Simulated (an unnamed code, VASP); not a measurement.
# Two plane-wave programs on SnO

INCAR

```
  ALGO = Normal
  EDIFF = 1E-6
  ENCUT = 1340
  GGA = PE
  GGA_COMPAT = F
  ISIF = 2
  ISMEAR = -1
  LASPH = T
  LCHARG = T
  LELF = T
  LREAL = F
  LVHAR = T
  LWAVE = F
  NBANDS = 28
  NELM = 120
  PREC = Accurate
  SIGMA = 0.02
```

Contents of KPOINTS:

```
k-points
0
Gamma
  6 6 6
```

POSCAR

```
SnO
1.0
    3.7926488416      0.0000000000      0.0000000000
    0.0000000000      3.7926488416      0.0000000000
    0.0000000000      0.0000000000      4.5183998133
Sn O
2 2
Direct
    0.5000000000      0.0000000000      0.2513744786
    0.0000000000      0.5000000000      0.7486255214
    0.0000000000      0.0000000000      0.0000000000
    0.5000000000      0.5000000000      0.0000000000
```

Input for the unnamed code:

```yaml
crystal:
  lattice:
    - [3.7926488416, 0.0, 0.0]
    - [0.0, 3.7926488416, 0.0]
    - [0.0, 0.0, 4.5183998133]
  atoms:
    - { symbol: Sn, position: [0.5, 0.0, 0.2513744786] }
    - { symbol: Sn, position: [0.0, 0.5, 0.7486255214] }
    - { symbol: O, position: [0.0, 0.0, 0.0] }
    - { symbol: O, position: [0.5, 0.5, 0.0] }
kpoints:
  mp_grid: { grid: [6, 6, 6] }
  band_path:
    path:
      - [0.0, 0.0, 0.0]
      - [0.0, 0.5, 0.0]
      - [0.5, 0.5, 0.0]
      - [0.0, 0.0, 0.5]
      - [0.0, 0.5, 0.5]
      - [0.5, 0.5, 0.5]
      - [-0.078125, -0.078125, 0.0]
    npoints: 1
hamiltonian:
  xc: pbe
scf:
  occupations: { method: fermi_dirac, width: 0.02 }
  n_extra_bands: 5
output:
  forces: true
  stress: true
  eigenvalues: true
```

Change from the starting cell: uniaxial_z strain -5.0%.

Alike in both runs: task single point; functional PBE; k mesh 6 × 6 × 6; occupations fermi-dirac, width 0.02 eV; no spin polarisation.

|  | VASP | unnamed code |
| --- | --- | --- |
| version | VASP 6.6.1 | unnamed code |
| potentials or method | VASP PAW PBE potentials, release 64 (Sn_d, O_h) | plane waves, PAW |
| plane-wave cutoff (eV) | 1340 | 420 |
| valence electrons in the cell | 40 | 40 |

```tsv
	VASP	unnamed code	unnamed code less VASP
pressure (GPa)	7.5	7.3	-0.23
traceless stress, the component that is largest in VASP (GPa)	0.52	0.50	-0.022
rms of the force components (eV/Å)	0.220	0.188	-0.0324
```

Atom by atom the forces differ by 0.032 eV/Å (rms over components). The functional is the same, so the differences come from potentials, cutoffs and numerics.

How long it took:

- unnamed code: 2.5 s of wall time on 4 threads of an Arm Neoverse N1, started by `dft run input.yaml --threads 4 --pin off --max-ram 5529MiB --backend cpu --events-out ev --progress --plain --runs-dir out`.

Each run was timed once on a host shared with other jobs, which can slow it. A time includes anything else that the run computed. The unnamed code was a development build. These times show the scale of the cost.
